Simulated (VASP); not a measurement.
Set up this calculation in VASP 6.6.1, as the native input.

| Item | Value |
| --- | --- |
| Task | relaxation of cell and atoms |
| Functional | PBE |
| Potentials or basis | VASP PAW PBE potentials, release 64 (Be, S) |
| Cutoff | 600 eV |
| k mesh | 4 × 4 × 4 |
| Occupations | gaussian, width 0.2 eV |
| Spin | no spin polarisation |
| Dipole correction | no |
| Further INCAR settings | ALGO = Normal; EDIFF = 1e-07; IBRION = 2; EDIFFG = -0.08; NSW = 36; ISIF = 3 |

The structure of Be6S lies in POSCAR:

```
Be6S
1.0
    0.0000000000      3.3487888800      3.3487888800
    3.3487888800      0.0000000000      3.3487888800
    3.3487888800      3.3487888800      0.0000000000
Be S
6 1
Direct
    0.6937826800      0.3062173200      0.3062173200
    0.3062173200      0.6937826800      0.6937826800
    0.3062173200      0.6937826800      0.3062173200
    0.6937826800      0.3062173200      0.6937826800
    0.3062173200      0.3062173200      0.6937826800
    0.6937826800      0.6937826800      0.3062173200
    0.0000000000      0.0000000000      0.0000000000
```

The cell was generated, and may not be a known phase.

These files were run (other wordings do the same):

INCAR

```
SYSTEM = Be6S
PREC     = Accurate       ! precision mode
ENCUT    = 600            ! plane-wave cutoff, eV
EDIFF    = 1E-7           ! SCF threshold, eV
ISMEAR   = 0              ! smearing method
SIGMA    = 0.2            ! smearing width, eV
LREAL    = .FALSE.        ! projectors in reciprocal space
LASPH    = .TRUE.         ! aspherical terms in the spheres
NELM     = 120            ! most SCF steps
ALGO     = Normal         ! electronic algorithm
ISIF     = 3              ! what is computed and relaxed
LWAVE    = .FALSE.        ! write WAVECAR
LCHARG   = .FALSE.        ! write CHGCAR
GGA      = PE             ! functional
IBRION   = 2              ! ionic algorithm
NSW      = 36             ! ionic steps
EDIFFG   = -0.08          ! ionic threshold
GGA_COMPAT= .FALSE.      
NELMIN   = 4
```

KPOINTS

```
Automatic mesh
0
G
  4 4 4
  0 0 0
```

Potentials or basis: VASP PAW PBE potentials, release 64 (Be, S).

Command:

```sh
$ cat potpaw_PBE.64/Be/POTCAR potpaw_PBE.64/S/POTCAR > POTCAR
$ mpirun -np 1 vasp_std > vasp.out
```

Results of the run:

* Relaxed volume: 13.45 Å³/atom
* Relaxed cell: a = 5.107 Å, b = 5.107 Å, c = 5.107 Å, α = 60.00°, β = 60.00°, γ = 60.00°
* Space group after relaxing (to 0.1 Å): Fm-3m (No. 225)
* Energy gained by relaxing: 428.8 meV/atom
* Ionic steps: 8
* Pressure after relaxing: 0.1 GPa
* Largest force after relaxing: 0.003 eV/Å
* Band gap on the k mesh: zero (bands 9 and 10 overlap by 1.45 eV)

Caveat: the k points lie up to 0.38 Å⁻¹ apart in the final cell, too coarse for converged energies and pressures of a metal; the volume moved by over 15 % at a fixed basis, so the end points are rough.

Wall time 98 s on 1 thread of Intel Xeon 8481C (shared host), peak memory 0.23 GiB.
